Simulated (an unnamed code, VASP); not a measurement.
TiNi: VASP beside the unnamed code

```
Ti Ni
1.0
     3.07845    0.00000    0.00000
     0.00000    3.07845    0.00000
     0.00000    0.00000    3.07845
Ti Ni
1 1
Cartesian
  1.5392 1.5392 1.5392
  0.0000 0.0000 0.0000
```

Change from the starting cell: equal strain along all axes, cell held, atoms relaxed: +3.0 %.

Alike in both runs: task single point; functional r2SCAN; k mesh 18 × 18 × 18; occupations gaussian, width 0.1 eV; no spin polarisation.

|  | VASP | unnamed code |
| --- | --- | --- |
| version | VASP 6.6.1 | unnamed code |
| potentials or method | VASP PAW PBE potentials, release 64 (Ti_sv, Ni), cutoff 520 eV | scalar-relativistic, plane waves, PAW |
| valence electrons in the cell | 22 | 30 |

VASP gave:

```
gap on the k mesh at the Fermi level (eV) : none
pressure (GPa)                            : -12.4
```

Task: Which values does the unnamed code return?

Result: gap on the k mesh at the Fermi level (eV): none; pressure (GPa): -12.9.

VASP's potentials were made for PBE, not for r2SCAN. A gap of «none» marks a metal or a gap that the smearing closes. VASP's potentials hold 22 valence electrons a cell and the unnamed code's 30, so a difference there can come from the potentials and not from the codes.

How long it took:

- unnamed code: 14 s of wall time on 1 thread of an Intel Xeon Platinum 8488C (Sapphire Rapids), started by `dft run input.yaml --threads 1 --pin off --max-ram 2560MiB --backend cpu --events-out ev --progress --plain --runs-dir out`.

Each run was timed once on a host shared with other jobs, which can slow it. A time includes anything else that the run computed. The unnamed code was a development build. These times show the scale of the cost.
